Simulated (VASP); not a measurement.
Set up this calculation in VASP 6.6.1, as the native input.

```yaml
Task: single point
Functional: PBE
Potentials_or_basis: VASP PAW PBE potentials, release 64 (Tm_3, Ta_pv, Se), 4f in core
Cutoff: 500 eV
k_mesh: 6 × 6 × 2
Occupations: gaussian, width 0.1 eV
Spin: no spin polarisation
Dipole_correction: no
Further_INCAR_settings: ALGO = Normal; EDIFF = 1e-06; NBANDS = 31
```

The structure of TmTaSe4 lies in POSCAR:

```
TmTaSe4
1.0
    4.1364670200      0.0000000000      0.0000000000
   -2.0682335100      3.5822855200      0.0000000000
    0.0000000000      0.0000000000      8.5988900000
Tm Ta Se
1 1 4
Direct
    0.0000000000      0.0000000000      0.5000000000
    0.0000000000      0.0000000000      0.0000000000
    0.3333333300      0.6666666700      0.7432699200
    0.3333333300      0.6666666700      0.2567300800
    0.6666666700      0.3333333300      0.7432699200
    0.6666666700      0.3333333300      0.2567300800
```

The cell was generated, and may not be a known phase.

These files were run (other wordings do the same):

INCAR

```
PREC     = Accurate       # precision mode
ENCUT    = 500            # plane-wave cutoff, eV
EDIFF    = 1E-6           # SCF threshold, eV
ISMEAR   = 0              # smearing method
SIGMA    = 0.1            # smearing width, eV
LREAL    = F              # projectors in reciprocal space
LASPH    = T              # aspherical terms in the spheres
NELM     = 200            # most SCF steps
ALGO     = Normal         # electronic algorithm
ISIF     = 2              # what is computed and relaxed
LWAVE    = F              # write WAVECAR
LCHARG   = F              # write CHGCAR
GGA      = PE             # functional
NBANDS   = 31             # bands
GGA_COMPAT= F            
LMAXMIX  = 6              # l up to which the mixer works
```

KPOINTS

```
Automatic mesh
0
Gamma
  6 6 2
```

Potentials or basis: VASP PAW PBE potentials, release 64 (Tm_3, Ta_pv, Se), 4f in core.

Command:

```console
$ cat potpaw_PBE.64/Tm_3/POTCAR potpaw_PBE.64/Ta_pv/POTCAR potpaw_PBE.64/Se/POTCAR > POTCAR
$ mpirun -np 1 vasp_std > vasp.out
```

It gave:

```yaml
Pressure: 13.1 GPa
Largest_force: 0.307 eV/Å
Band_gap_on_the_k_mesh: zero (bands 22 and 23 overlap by 1.42 eV)
```

Caveat: the k points lie up to 0.37 Å⁻¹ apart, too coarse for converged energies and pressures of a metal; spin-orbit coupling is left out, which moves the levels of the heavy elements; the 4f electrons are frozen in the core, so they carry no moment and show no levels; the run has no spin polarisation.

Run time: 62 s on 1 thread of Intel(R) Xeon(R) Platinum 8259CL CPU @ 2.50GHz (Skylake/Cascade Lake), on a shared host, peak memory 0.25 GiB.
